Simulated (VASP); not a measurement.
A run of VASP 6.6.1 is set up as follows.

Contents of INCAR:

```
SYSTEM = NaCl
ALGO = Normal
EDIFF = 1E-7
ENCUT = 520
GGA = PE
ISIF = 2
ISMEAR = 0
LASPH = .True.
LCHARG = .False.
LREAL = .False.
LWAVE = .False.
NBANDS = 22
NELM = 80
PREC = Accurate
SIGMA = 0.01
```

Contents of KPOINTS:

```
k-points
0
Gamma
  6 6 4
  0 0 0
```

The input POSCAR:

```
NaCl
1.0
    4.0330371356      0.0000000000      0.0000000000
   -2.0165185678      3.4927126138      0.0000000000
    0.0000000000      0.0000000000      6.9729499675
Na Cl
2 2
Direct
    0.0000000000      0.0000000000      0.0000000000
    0.0000000000      0.0000000000      0.5000000000
    0.3333333333      0.6666666667      0.2500000000
    0.6666666667      0.3333333333      0.7500000000
```

Potentials or basis: VASP PAW PBE potentials, release 64 (Na_pv, Cl).

Launch:

```bash
$ cat potpaw_PBE.64/Na_pv/POTCAR potpaw_PBE.64/Cl/POTCAR > POTCAR
$ mpirun -np 1 vasp_std > vasp.out
```

(1) What does it give for the pressure?

(2) Estimate the band gap on the k mesh.

Results:

(1) -1.2 GPa.

(2) 4.69 eV.

Time and hardware: the PBE single point behind this (4 atoms in its input) took 18 s of wall time on one MPI rank of Intel Xeon 6975P-C (Granite Rapids). The host was shared, so the time is rough.
